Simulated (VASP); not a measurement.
# K4Lu4S7 (a cell with a defect) in VASP: notebook

The runs below take K4Lu4S7 (a cell with a defect) through single point, with PBE.

Everything below comes from runs of VASP 6.6.1. Logs are shortened: lines on timing, memory, paths and dates and some standing lists are left out, and cuts for length are marked.

### Step 1. The cell of the first run

The cell holds a defect, 15 atoms: a = 7.950 Å, b = 7.950 Å, c = 7.689 Å, α = 75.02°, β = 104.98°, γ = 120.00°.

### Step 2. Single point, PBE

File INCAR:

```
PREC = Accurate
ENCUT = 520
EDIFF = 1E-6
ISMEAR = 1
SIGMA = 0.15
LREAL = F
LASPH = T
NELM = 120
ALGO = Normal
ISIF = 2
LWAVE = F
LCHARG = F
GGA = PE
NBANDS = 102
GGA_COMPAT = F
```

File KPOINTS:

```
regular mesh
0
Gamma
  2 2 2
```

File POSCAR:

```
K4Lu4S7
1.0
    7.9497872500      0.0000000000      0.0000000000
   -3.9748936300      6.8847177200      0.0000000000
   -1.9874468100      1.1474529500      7.3381270000
Lu K S
4 4 7
Direct
    0.2819969531      0.2765521722      0.4722462558
    0.2810700057      0.7715578588      0.4609574078
    0.7844209880      0.2424098522      0.5242050185
    0.7887331695      0.7820300312      0.5211010930
   -0.0943503674     -0.0783585668      0.0444241426
   -0.0041267858      0.5031682552      0.0081524890
    0.4625842075      0.0090751403     -0.0343846597
    0.4285821642      0.4535922909     -0.0417541152
    0.4142758548      0.1299865842      0.3001474354
    0.0833662475      1.1140993195      0.7277088554
    0.4205828069      0.6408819326      0.2843086526
    0.6383802025      0.3987149967      0.6990995114
    0.8945556883      0.1326353422      0.2919841807
    0.5914247709      0.8645981554      0.7040094836
    0.9049191229      0.6079420896      0.3416561202
```

Potentials or basis: VASP PAW PBE potentials, release 64 (Lu, K_sv, S).

Command:

```console
> cat potpaw_PBE.64/Lu/POTCAR potpaw_PBE.64/K_sv/POTCAR potpaw_PBE.64/S/POTCAR > POTCAR
> mpirun -np 1 vasp_std > vasp.out
```

OUTCAR:

```text
PREC = Accurate
   ENCUT = 520
   EDIFF = 1E-6
   ISMEAR = 1
   LREAL = F
   LASPH = T
   NELM = 120
   ISIF = 2
   GGA = PE

 ion  position               nearest neighbor table
   1  0.282  0.277  0.472-  10 2.50   9 2.64  11 2.68  12 2.75  13 2.79
   2  0.281  0.772  0.461-   9 2.57  14 2.58  15 2.60  11 2.61
   3  0.784  0.242  0.524-  13 2.66  15 2.67  14 2.76  12 2.80   9 2.82  10 2.97   4 3.68
   4  0.789  0.782  0.521-  13 2.73  14 2.74  15 2.76  12 2.76  11 2.86  10 3.01   3 3.68   5 3.76

   5  0.906  0.922  0.044-  10 2.82  13 2.89  15 2.91  14 3.07   4 3.76   7 3.79
   6  0.996  0.503  0.008-  13 3.05  12 3.10  15 3.23  11 3.30   8 3.78
   7  0.463  0.009  0.966-  12 3.10   9 3.14  14 3.14  11 3.23   8 3.66   5 3.79
   8  0.429  0.454  0.958-  12 3.14   9 3.15  14 3.15  10 3.24  11 3.26   7 3.66   6 3.78
   9  0.414  0.130  0.300-   2 2.57   1 2.64   3 2.82   7 3.14   8 3.15
  10  0.083  0.114  0.728-   1 2.50   5 2.82   3 2.97   4 3.01   8 3.24
  11  0.421  0.641  0.284-   2 2.61   1 2.68   4 2.86   7 3.23   8 3.26   6 3.30
  12  0.638  0.399  0.699-   1 2.75   4 2.76   3 2.80   6 3.10   7 3.10   8 3.14
  13  0.895  0.133  0.292-   3 2.66   4 2.73   1 2.79   5 2.89   6 3.05
  14  0.591  0.865  0.704-   2 2.58   4 2.74   3 2.76   5 3.07   7 3.14   8 3.15
  15  0.905  0.608  0.342-   2 2.60   3 2.67   4 2.76   5 2.91   6 3.23

  LATTYP: Found a base centered monoclinic cell.
 ALAT       =    13.7694354341
 B/A-ratio  =     0.5773502691
 C/A-ratio  =     0.5583822631
 COS(beta)  =    -0.2984813046

  Lattice vectors:

 A1 = (   3.9748936300,  -6.8847177200,   0.0000000000)
 A2 = (   7.9497872500,   0.0000000000,   0.0000000000)
 A3 = (  -1.9874468100,   1.1474529500,   7.3381270000)

Analysis of symmetry for initial positions (statically):
=====================================================================
 Subroutine PRICEL returns:
 Original cell was already a primitive cell.

 Routine SETGRP: Setting up the symmetry group for a
 base centered monoclinic supercell.

 Subroutine GETGRP returns: Found  1 space group operations
 (whereof  1 operations were pure point group operations)
 out of a pool of  4 trial point group operations.

The static configuration has the point symmetry C_1 .

Analysis of symmetry for dynamics (positions and initial velocities):
=====================================================================
 Subroutine PRICEL returns:
 Original cell was already a primitive cell.

 Routine SETGRP: Setting up the symmetry group for a
 base centered monoclinic supercell.
[... 131 lines left out ...]
   IALGO  =     38    algorithm
   IMIX   =      4    mixing-type and parameters
     AMIX     =   0.40;   BMIX     =  1.00
     AMIX_MAG =   1.60;   BMIX_MAG =  1.00
  volume/ion in A,a.u.               =      26.78       180.69
  Fermi-wavevector in a.u.,A,eV,Ry     =   1.248167  2.358693 21.196785  1.557920
  Thomas-Fermi vector in A             =   2.382266
   LORBIT       =      0    0 simple, 1 ext, 2 COOP (PROOUT), +10 PAW based schemes
   GGA     = PE    functional components
   LHFCALC =     F    Hartree Fock is set to
   AEXX    =    0.0000 exact exchange contribution
   IVDW    =     0    specifies the selected vdW correction
   LEPSILON=     F    determine dielectric tensor
   LRPA    =     F    only Hartree local field effects (RPA)
 non-spin polarized calculation
 Methfessel and Paxton  Order N= 1 SIGMA  =   0.15
  energy-cutoff  :      520.00
  volume of cell :      401.63
 maximum number of plane-waves:     10836
 NGX is ok and might be reduce to    60
   NGX = 29   NGY = 29   NGZ = 29

 number of electron     178.0000004 magnetization

 Free energy of the ion-electron system (eV)
  ---------------------------------------------------
  ext. energy  EPLUGINS =         0.00000000
  ---------------------------------------------------
  free energy    TOTEN  =       -73.87506363 eV

  energy without entropy =      -73.86933859  energy(sigma->0) =      -73.87315529

 E-fermi :   3.6451     XC(G=0):  -8.9931

 val. band max:        3.5768897862   @ k =   0.0000   0.5000   0.0000
 cond. band min:       3.6696590076   @ k =   0.0000   0.0000   0.5000
 fundamental gap:      0.0927692215
 Fermi energy:         3.6451088962

 k-point     1 :       0.0000    0.0000    0.0000
  band No.  band energies     occupation
      1     -53.9107      2.00000
      2     -53.7900      2.00000
      3     -53.5874      2.00000
      4     -53.5143      2.00000
      5     -28.1941      2.00000
      6     -28.0010      2.00000
[... 821 lines left out ...]
    100       6.0497     -0.00000
    101       6.1808     -0.00000
 [bands above 101 left out]

------------------------ aborting loop because EDIFF is reached ----------------------------------------

  FORCE on cell =-STRESS in cart. coord.  units (eV):
  Direction    XX          YY          ZZ          XY          YZ          ZX
  --------------------------------------------------------------------------------------
  -------------------------------------------------------------------------------------
  Total       -1.1020188     -0.3423724      5.3606365     -0.3300513     -1.9228536     -2.8473185
  in kB       -4.3961524     -1.3657854     21.3845478     -1.3166342     -7.6706104    -11.3584680
  external PRESSURE =       5.2075367 kB  Pullay stress =       0.0000000 kB

 VOLUME and BASIS-vectors are now :
 -----------------------------------------------------------------------------
  energy-cutoff  :      520.00
  volume of cell :      401.63
      direct lattice vectors                 reciprocal lattice vectors
     7.949787250  0.000000000  0.000000000     0.125789530  0.072624619  0.022712426
    -3.974893630  6.884717720  0.000000000     0.000000000  0.145249238 -0.022712426
    -1.987446810  1.147452950  7.338127000     0.000000000  0.000000000  0.136274556

 POSITION                                       TOTAL-FORCE (eV/Angst)
 -----------------------------------------------------------------------------------
      0.20399      2.44586      3.46540        -0.035659     -0.014184      0.001736
     -1.74854      5.84088      3.38256        -0.019616     -0.007002      0.016746
      4.23060      2.27042      3.84668        -0.002776      0.002080     -0.001690
      2.12611      5.98199      3.82391         0.009996     -0.002563     -0.004060
      3.44800      6.39622      0.32599         0.001259     -0.008823     -0.003369
      5.90074      3.47353      0.05982         0.003513      0.002536     -0.004562
      1.72226      1.17048      7.08581        -0.008266     -0.003663     -0.000591
     -0.30031      4.22240      7.03173         0.003519      0.007254      0.010002
      2.18019      1.23933      2.20252         0.016596      0.015372     -0.024362
     -1.23707      1.62055      5.34002        -0.007999     -0.007305      0.006445
      0.23106      4.73852      2.08629         0.029192      0.008100     -0.022636
      2.10071      3.54722      5.13008         0.015967      0.006017      0.011626
      6.00401      1.24820      2.14262         0.003642      0.013037     -0.003467
     -0.13417      6.76033      5.16611         0.015613      0.006792      0.032285
      4.09839      4.57754      2.50712        -0.024980     -0.017649     -0.014104
 -----------------------------------------------------------------------------------
    total drift:                                0.000024     -0.000615     -0.001286

  FREE ENERGIE OF THE ION-ELECTRON SYSTEM (eV)
  ---------------------------------------------------
  free  energy   TOTEN  =       -73.8750636324 eV

  energy  without entropy=      -73.8693385927  energy(sigma->0) =      -73.87315529
```

It took 27 min on 1 thread of Intel Xeon 8259CL, shared host; peak memory 0.62 GiB.

What came out:

| Quantity | Value |
| --- | --- |
| Free energy | -73.8751 eV |
| Pressure | 0.5 GPa |
| Largest force | 0.038 eV/Å |
| Band gap on the k mesh | 0.09 eV |

Forces in eV/Å, atoms in the order of the input:
```
Lu  -0.036 -0.014  0.002
Lu  -0.020 -0.007  0.017
Lu  -0.003  0.002 -0.002
Lu   0.010 -0.003 -0.004
K    0.001 -0.009 -0.003
K    0.004  0.003 -0.005
K   -0.008 -0.004 -0.001
K    0.004  0.007  0.010
S    0.017  0.015 -0.024
S   -0.008 -0.007  0.006
S    0.029  0.008 -0.023
S    0.016  0.006  0.012
S    0.004  0.013 -0.003
S    0.016  0.007  0.032
S   -0.025 -0.018 -0.014
```

Stress tensor (GPa, compression positive):
```
-0.44 -0.13 -1.14
-0.13 -0.14 -0.77
-1.14 -0.77  2.14
```

Caveat: the k points lie up to 0.46 Å⁻¹ apart; spin-orbit coupling is left out, which moves the levels of the heavy elements.

### Step 3. Single point, PBE

File INCAR:

```
SYSTEM = K4Lu4S7
PREC     = Accurate       ! precision mode
ENCUT    = 520            ! plane-wave cutoff, eV
EDIFF    = 1E-6           ! SCF threshold, eV
ISMEAR   = 1              ! smearing method
SIGMA    = 0.15           ! smearing width, eV
LREAL    = .FALSE.        ! projectors in reciprocal space
LASPH    = .TRUE.         ! aspherical terms in the spheres
NELM     = 120            ! most SCF steps
ALGO     = Normal         ! electronic algorithm
ISIF     = 2              ! what is computed and relaxed
LWAVE    = .FALSE.        ! write WAVECAR
LCHARG   = .FALSE.        ! write CHGCAR
GGA      = PE             ! functional
NBANDS   = 102            ! bands
GGA_COMPAT= .FALSE.
```

File KPOINTS:

```
Automatic mesh
0
G
  2 2 2
  0 0 0
```

File POSCAR:

```
K4Lu4S7
1.0
    7.9497872500      0.0000000000      0.0000000000
   -3.9748936300      6.8847177200      0.0000000000
   -1.9874468100      1.1474529500      7.3381270000
Lu K S
4 4 7
Direct
    0.2683203419      0.2603168604      0.4830593692
    0.2690330631      0.7726821240      0.4768602397
    0.7711331157      0.2448853245      0.5153864195
    0.7725651253      0.7641168049      0.5091559467
   -0.0620759379     -0.0547078775      0.0276885369
    0.0009556691      0.5002704350      0.0004551570
    0.4677875508      0.0070744938     -0.0283775410
    0.4620369031      0.4766115462     -0.0215241573
    0.4029836856      0.1236012310      0.2964264587
    0.0978008354      1.2590899380      0.7241422777
    0.4052171523      0.6290538688      0.2983858143
    0.6314641901      0.3923514451      0.6976713540
    0.8904626639      0.1227336998      0.2972750403
    0.6019316703      0.8691695054      0.7019445153
    0.8976334064      0.6066369493      0.3249909684
```

Potentials or basis: VASP PAW PBE potentials, release 64 (Lu, K_sv, S).

Command:

```console
> cat potpaw_PBE.64/Lu/POTCAR potpaw_PBE.64/K_sv/POTCAR potpaw_PBE.64/S/POTCAR > POTCAR
> mpirun -np 1 vasp_std > vasp.out
```

OUTCAR:

```text
SYSTEM = K4Lu4S7
   PREC = Accurate
   ENCUT = 520
   EDIFF = 1E-6
   ISMEAR = 1
   LREAL = .FALSE.
   LASPH = .TRUE.
   NELM = 120
   ISIF = 2
   GGA = PE

 ion  position               nearest neighbor table
   1  0.268  0.260  0.483-  10 2.56   9 2.67  11 2.69  12 2.75  13 2.75
   2  0.269  0.773  0.477-   9 2.58  14 2.62  15 2.63  11 2.68
   3  0.771  0.245  0.515-  10 2.64  15 2.67  13 2.69  12 2.74  14 2.75   9 2.79
   4  0.773  0.764  0.509-  13 2.72  12 2.72  15 2.73  14 2.75  11 2.76
   5  0.938  0.945  0.028-  10 2.94  13 2.98  15 2.99  14 3.08   8 3.77
[... 1061 lines left out ...]
      direct lattice vectors                 reciprocal lattice vectors
     7.949787250  0.000000000  0.000000000     0.125789530  0.072624619  0.022712426
    -3.974893630  6.884717720  0.000000000     0.000000000  0.145249238 -0.022712426
    -1.987446810  1.147452950  7.338127000     0.000000000  0.000000000  0.136274556

 POSITION                                       TOTAL-FORCE (eV/Angst)
 -----------------------------------------------------------------------------------
      0.13830      2.34650      3.54475        -0.063131     -0.189577      0.098257
     -1.88031      5.86687      3.49926        -0.130800     -0.030876      0.135673
      4.13265      2.27735      3.78197        -0.086961     -0.052670     -0.056243
      2.09253      5.84496      3.73625         0.013660     -0.206364     -0.078385
      3.64383      6.53984      0.20318         0.245572      0.085656     -0.132016
     -1.98183      3.44474      0.00334         0.094185     -0.081026     -0.056682
      1.75964      1.16360      7.12989         0.072029     -0.073039      0.036085
     -0.16605      4.40409      7.18018         0.175475      0.140163      0.162813
      2.12320      1.19109      2.17522         0.008327     -0.105082     -0.055652
     -1.69155      2.61468      5.31385        -0.455074      0.971280     -0.029350
      0.12794      4.67324      2.18959        -0.055804     -0.115048      0.083025
      2.07387      3.50177      5.11960         0.026282     -0.096841     -0.002301
      6.00032      1.18610      2.18144         0.028178     -0.115635      0.019448
     -0.06471      6.78944      5.15096         0.113498     -0.028584      0.014603
      4.07878      4.54944      2.38482         0.014565     -0.102358     -0.139275
 -----------------------------------------------------------------------------------
    total drift:                               -0.000363     -0.000205     -0.000163

  FREE ENERGIE OF THE ION-ELECTRON SYSTEM (eV)
  ---------------------------------------------------
  free  energy   TOTEN  =       -74.9670670604 eV

  energy  without entropy=      -74.9828522987  energy(sigma->0) =      -74.97232881
```

stdout:

```text
POSCAR found type information on POSCAR LuK S
 POSCAR found :  3 types and      15 ions
 scaLAPACK will be used
 LDA part: xc-table for (Slater+PW92), standard interpolation
 POSCAR, INCAR and KPOINTS ok, starting setup
 FFT: planning ... GRIDC
 FFT: planning ... GRID_SOFT
 FFT: planning ... GRID
 WAVECAR not read
 entering main loop
```

Run time: 34 min. Hardware: 1 thread of Intel Xeon 8259CL, shared host; peak memory 0.66 GiB.

What came out:

```
Free energy            : -74.9671 eV
Pressure               : 0.6 GPa
Largest force          : 1.073 eV/Å
Band gap on the k mesh : 0.29 eV
```

Forces on the atoms (eV/Å):
```
Lu  -0.063 -0.190  0.098
Lu  -0.131 -0.031  0.136
Lu  -0.087 -0.053 -0.056
Lu   0.014 -0.206 -0.078
K    0.246  0.086 -0.132
K    0.094 -0.081 -0.057
K    0.072 -0.073  0.036
K    0.175  0.140  0.163
S    0.008 -0.105 -0.056
S   -0.455  0.971 -0.029
S   -0.056 -0.115  0.083
S    0.026 -0.097 -0.002
S    0.028 -0.116  0.019
S    0.113 -0.029  0.015
S    0.015 -0.102 -0.139
```

Stress tensor (GPa, compression positive):
```
-0.29  0.01 -0.54
 0.01  0.79  0.19
-0.54  0.19  1.18
```

Levels at points of the mesh, in eV from the valence-band top:
| k point | band 86 | band 87 | band 88 | band 89 | band 90 | band 91 | band 92 | band 93 |
| --- | --- | --- | --- | --- | --- | --- | --- | --- |
| (0.00, 0.00, 0.00) | -2.73 | -2.59 | -2.46 | -0.55 | 0.30 | 0.58 | 0.79 | 1.56 |
| (0.50, 0.00, 0.00) | -2.89 | -2.82 | -2.56 | -0.17 | 0.80 | 0.83 | 1.19 | 1.32 |
| (0.00, 0.50, 0.00) | -2.91 | -2.73 | -2.61 | -0.04 | 0.79 | 0.95 | 1.11 | 1.40 |
| (0.50, 0.50, 0.00) | -2.90 | -2.86 | -2.59 | -0.09 | 0.74 | 1.01 | 1.25 | 1.33 |
| (0.00, 0.00, 0.50) | -2.94 | -2.64 | -2.48 | -0.23 | 0.29 | 0.33 | 0.76 | 1.52 |
| (0.50, 0.00, 0.50) | -2.93 | -2.86 | -2.66 | -0.14 | 0.61 | 0.90 | 1.03 | 1.38 |
| (0.00, 0.50, 0.50) | -2.93 | -2.80 | -2.72 | 0.00 | 0.77 | 0.87 | 0.96 | 1.32 |
| (0.50, 0.50, 0.50) | -2.91 | -2.75 | -2.56 | -0.13 | 0.74 | 0.86 | 1.05 | 1.21 |

Caveat: the k points lie up to 0.46 Å⁻¹ apart; spin-orbit coupling is left out, which moves the levels of the heavy elements.
